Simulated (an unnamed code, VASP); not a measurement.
Two plane-wave programs on Ba

```
Ba
1.0
    -2.53519    2.51009    2.53519
     2.48499   -2.51009    2.48499
     2.53519    2.51009   -2.53519
Ba
1
Direct
  0.00000 0.00000 0.00000
```

Change from the starting cell: strain -0.0200 x Voigt [0, 0, 0, 0, 1, 0], atoms carried along.

Alike in both runs: task single point; functional PBE; k mesh 18 × 18 × 18; occupations gaussian, width 0.15 eV; no spin polarisation.

|  | VASP | unnamed code |
| --- | --- | --- |
| version | VASP 6.6.1 | unnamed code |
| potentials or method | VASP PAW PBE potentials, release 64 (Ba_sv) | scalar-relativistic, plane waves, PAW |
| plane-wave cutoff (eV) | 520 | 420 |
| valence electrons in the cell | 10 | 10 |

The unnamed code gave:

- gap on the k mesh at the Fermi level (eV): none
- pressure (GPa): 0.0
- traceless stress, the component that is largest in VASP (GPa): 0.21

Problem. What did VASP give for the same quantities?

Solution. gap on the k mesh at the Fermi level (eV): none; pressure (GPa): 0.1; traceless stress, the component that is largest in VASP (GPa): 0.21.

A gap of «none» marks a metal or a gap that the smearing closes.

Neither program's run includes spin-orbit coupling.
